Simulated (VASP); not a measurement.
# Hf3CuC3 in VASP: relaxation of the atoms with PBEsol

Aim: the relaxation of the atoms of Hf3CuC3 with PBEsol.

All numbers are computed with VASP 6.6.1; they aren't measurements. Logs are shortened: lines on timing, memory, paths and dates and some standing lists are left out, and cuts for length are marked.

## Step 1: The cell of the first run

The cell holds a slab with vacuum, 7 atoms: a = 3.258 Å, b = 3.258 Å, c = 25.650 Å, α = 90.00°, β = 90.00°, γ = 120.00°.

## Step 2: Relaxation of the atoms, PBEsol

Input file INCAR:

```
SYSTEM = Hf3CuC3
  PREC = Accurate
  ENCUT = 520
  EDIFF = 1E-6
  ISMEAR = 0
  SIGMA = 0.1
  LREAL = .False.
  LASPH = .True.
  NELM = 80
  ALGO = Normal
  ISIF = 2
  LWAVE = .False.
  LCHARG = .False.
  LDIPOL = .True.
  IDIPOL = 3
  DIPOL = 0.5 0.5 0.484
  GGA = PS
  IBRION = 2
  NSW = 45
  EDIFFG = -0.02
```

Input file KPOINTS:

```
regular mesh
0
Gamma
  9 9 1
  0 0 0
```

Input file POSCAR:

```
Hf3CuC3
1.0
    3.2578677669      0.0000000000      0.0000000000
   -1.6289338835      2.8213962483      0.0000000000
    0.0000000000      0.0000000000     25.6500947320
Hf C Cu
3 3 1
Selective dynamics
Direct
    0.3333333333      0.6666666667      0.3313827917  F F F
    0.0000000000      0.0000000000      0.4350875897  F F F
    0.6666666667      0.3333333333      0.5385039574  F F F
    0.6666666667      0.3333333333      0.3832351907  F F F
    0.3333333333      0.6666666667      0.4866137868  F F F
    0.0000000000      0.0000000000      0.5829937958  F F F
    0.3333333333      0.6666666667      0.6336758698  F F T
```

Potentials or basis: VASP PAW PBE potentials, release 64 (Hf_pv, C, Cu).

Run with:

```sh
> cat potpaw_PBE.64/Hf_pv/POTCAR potpaw_PBE.64/C/POTCAR potpaw_PBE.64/Cu/POTCAR > POTCAR
> mpirun -np 1 vasp_std > vasp.out
```

OUTCAR:

```text
SYSTEM = Hf3CuC3
   PREC = Accurate
   ENCUT = 520
   EDIFF = 1E-6
   ISMEAR = 0
   LREAL = .False.
   LASPH = .True.
   NELM = 80
   ISIF = 2
   GGA = PS
   IBRION = 2
   NSW = 45
   EDIFFG = -0.02

 ion  position               nearest neighbor table
   1  0.333  0.667  0.331-   4 2.30   4 2.30   4 2.30   2 3.26   2 3.26   2 3.26
   2  0.000  0.000  0.435-   5 2.30   5 2.30   5 2.30   4 2.30   4 2.30   4 2.30   3 3.25   3 3.25
                             3 3.25   1 3.26   1 3.26   1 3.26
   3  0.667  0.333  0.539-   6 2.20   6 2.20   6 2.20   5 2.30   5 2.30   5 2.30   7 3.08   7 3.08
                             7 3.08   2 3.25   2 3.25   2 3.25
   4  0.667  0.333  0.383-   1 2.30   1 2.30   2 2.30   2 2.30   2 2.30   1 2.30
   5  0.333  0.667  0.487-   2 2.30   2 2.30   2 2.30   3 2.30   3 2.30   3 2.30
   6  0.000  0.000  0.583-   3 2.20   3 2.20   3 2.20   7 2.29   7 2.29   7 2.29
   7  0.333  0.667  0.634-   6 2.29   6 2.29   6 2.29   3 3.08   3 3.08   3 3.08

  LATTYP: Found a hexagonal cell.
 ALAT       =     3.2578677669
 C/A-ratio  =     7.8732768078

  Lattice vectors:

 A1 = (   3.2578677669,   0.0000000000,   0.0000000000)
 A2 = (  -1.6289338835,   2.8213962483,   0.0000000000)
 A3 = (   0.0000000000,   0.0000000000,  25.6500947320)

Analysis of symmetry for initial positions (statically):
=====================================================================
 Subroutine PRICEL returns:
 Original cell was already a primitive cell.

 Routine SETGRP: Setting up the symmetry group for a
 hexagonal supercell.

 Subroutine GETGRP returns: Found  6 space group operations
 (whereof  6 operations were pure point group operations)
 out of a pool of 24 trial point group operations.

The static configuration has the point symmetry C_3v.

Analysis of symmetry for dynamics (positions and initial velocities):
=====================================================================
 Subroutine PRICEL returns:
 Original cell was already a primitive cell.

 Routine SETGRP: Setting up the symmetry group for a
 hexagonal supercell.

 Subroutine GETGRP returns: Found  6 space group operations
 (whereof  6 operations were pure point group operations)
 out of a pool of 24 trial point group operations.

The dynamic configuration has the point symmetry C_3v.

Analysis of constrained symmetry for selective dynamics:
[... 136 lines left out ...]
   IVDW    =     0    specifies the selected vdW correction
   LEPSILON=     F    determine dielectric tensor
   LRPA    =     F    only Hartree local field effects (RPA)
 conjugate gradient relaxation of ions
 non-spin polarized calculation
 Gauss-broadening in eV      SIGMA  =   0.10
  energy-cutoff  :      520.00
  volume of cell :      235.77
 maximum number of plane-waves:      6414
   NGX = 13   NGY = 13   NGZ = 95

--------------------------------------- Ionic step        1  -------------------------------------------

 number of electron      52.9999992 magnetization

 Free energy of the ion-electron system (eV)
  ---------------------------------------------------
  ext. energy  EPLUGINS =         0.00000000
  ---------------------------------------------------
  free energy    TOTEN  =       -65.38919643 eV

  energy without entropy =      -65.35865816  energy(sigma->0) =      -65.37392730

------------------------ aborting loop EDIFF was not reached (unconverged)  ----------------------------

 vacuum level on the upper side and lower side of the slab       (xc-potential included)        -1.914        -0.308

  FORCE on cell =-STRESS in cart. coord.  units (eV):
  Direction    XX          YY          ZZ          XY          YZ          ZX
  --------------------------------------------------------------------------------------
  -------------------------------------------------------------------------------------
  Total      -12.4398762    -12.4398762    -11.7311958      0.0000000      0.0000000     -0.0000000
  in kB      -84.5356956    -84.5356956    -79.7198284      0.0000000      0.0000000     -0.0000000
  external PRESSURE =     -82.9304065 kB  Pullay stress =       0.0000000 kB
[... 22 lines left out ...]
  FREE ENERGIE OF THE ION-ELECTRON SYSTEM (eV)
  ---------------------------------------------------
  free  energy   TOTEN  =       -65.3891964289 eV

  energy  without entropy=      -65.3586581645  energy(sigma->0) =      -65.37392730

 dipolmoment           0.000000      0.000000      0.018638 electrons x Angstroem

--------------------------------------- Ionic step        2  -------------------------------------------

 number of electron      52.9999993 magnetization

------------------------ aborting loop because EDIFF is reached ----------------------------------------
[... 118 lines left out ...]
--------------------------------------- Ionic step        5  -------------------------------------------

 number of electron      53.0000009 magnetization

 dipolmoment           0.000000      0.000000     -0.031655 electrons x Angstroem

 Free energy of the ion-electron system (eV)
  ---------------------------------------------------
  ext. energy  EPLUGINS =         0.00000000
  ---------------------------------------------------
  free energy    TOTEN  =       -66.23391208 eV

  energy without entropy =      -66.20348701  energy(sigma->0) =      -66.21869954

 E-fermi :  -0.2805     XC(G=0):  -5.3098

 val. band max:       -0.2808605493   @ k =   0.3333   0.3333   0.0000
 cond. band min:      -0.2754585384   @ k =   0.2222   0.0000   0.0000
 fundamental gap:      0.0054020108
 Fermi energy:        -0.2804694002

 k-point     1 :       0.0000    0.0000    0.0000
  band No.  band energies     occupation
      1     -31.2716      2.00000
      2     -30.7764      2.00000
      3     -30.7764      2.00000
      4     -30.2821      2.00000
      5     -29.8805      2.00000
      6     -29.8219      2.00000
[... 397 lines left out ...]
     30       3.0649      0.00000
     31       3.1420      0.00000

------------------------ aborting loop because EDIFF is reached ----------------------------------------

 vacuum level on the upper side and lower side of the slab       (xc-potential included)        -0.309         0.250

  FORCE on cell =-STRESS in cart. coord.  units (eV):
  Direction    XX          YY          ZZ          XY          YZ          ZX
  --------------------------------------------------------------------------------------
  -------------------------------------------------------------------------------------
  Total        0.4924809      0.4924809      0.9224046     -0.0000000      0.0000000      0.0000000
  in kB        3.3466743      3.3466743      6.2682389     -0.0000000      0.0000000      0.0000000
  external PRESSURE =       4.3205292 kB  Pullay stress =       0.0000000 kB
[... 22 lines left out ...]
  FREE ENERGIE OF THE ION-ELECTRON SYSTEM (eV)
  ---------------------------------------------------
  free  energy   TOTEN  =       -66.2339120770 eV

  energy  without entropy=      -66.2034870099  energy(sigma->0) =      -66.21869954

 reached required accuracy - stopping structural energy minimisation

 vacuum level on the upper side and lower side of the slab         3.673         4.276
```

CONTCAR:

```text
Hf3CuC3
   1.00000000000000
     3.2578677669000000    0.0000000000000000    0.0000000000000000
    -1.6289338835000000    2.8213962483000001    0.0000000000000000
     0.0000000000000000    0.0000000000000000   25.6500947319999995
  Hf              C               Cu
     3     3     1
Selective dynamics
Direct
     0.3333333332999970    0.6666666667000030    0.3313827917000012   F   F   F
     0.0000000000000000    0.0000000000000000    0.4350875896999966   F   F   F
     0.6666666667000030    0.3333333332999970    0.5385039574000032   F   F   F
     0.6666666667000030    0.3333333332999970    0.3832351906999989   F   F   F
     0.3333333332999970    0.6666666667000030    0.4866137867999996   F   F   F
     0.0000000000000000    0.0000000000000000    0.5829937958000002   F   F   F
     0.3333333332999970    0.6666666667000030    0.6122565905495403   F   F   T

  0.00000000E+00  0.00000000E+00  0.00000000E+00
  0.00000000E+00  0.00000000E+00  0.00000000E+00
  0.00000000E+00  0.00000000E+00  0.00000000E+00
  0.00000000E+00  0.00000000E+00  0.00000000E+00
  0.00000000E+00  0.00000000E+00  0.00000000E+00
  0.00000000E+00  0.00000000E+00  0.00000000E+00
  0.00000000E+00  0.00000000E+00  0.00000000E+00
```

Wall time 29 min (1 thread of AMD EPYC (Zen 3), shared host); peak memory 0.37 GiB.

What came out:

| Item | Value |
| --- | --- |
| Free energy | -66.2339 eV |
| Energy gained by relaxing | 120.7 meV/atom |
| Ionic steps | 5 |
| Band gap on the k mesh | zero (an odd number of electrons rules out a gap without spin polarisation) |

The path:
| step | energy change (eV) | largest force on free atoms (eV/Å) | pressure (GPa) |
| --- | --- | --- | --- |
| 1 | 0.0000 | 2.7779 | -8.29 |
| 2 | -0.2750 | 2.3839 | -2.05 |
| 3 | -0.8441 | 0.1006 | 0.26 |
| 4 | -0.8446 | 0.0557 | 0.48 |
| 5 | -0.8447 | 0.0153 | 0.43 |

Final structure:
```
Hf C Cu
1.0
     3.25787    0.00000    0.00000
    -1.62893    2.82140    0.00000
     0.00000    0.00000   25.65009
Hf C Cu
3 3 1
Direct
  0.33333 0.66667 0.33138
  0.00000 0.00000 0.43509
  0.66667 0.33333 0.53850
  0.66667 0.33333 0.38324
  0.33333 0.66667 0.48661
  0.00000 0.00000 0.58299
  0.33333 0.66667 0.61226
```

Caveat: the PAW data sets were made with another functional, which shifts forces and pressure a little; spin-orbit coupling is left out, which moves the levels of the heavy elements; an odd number of electrons without spin polarisation forces a metal; a magnetic or distorted state may lie lower.
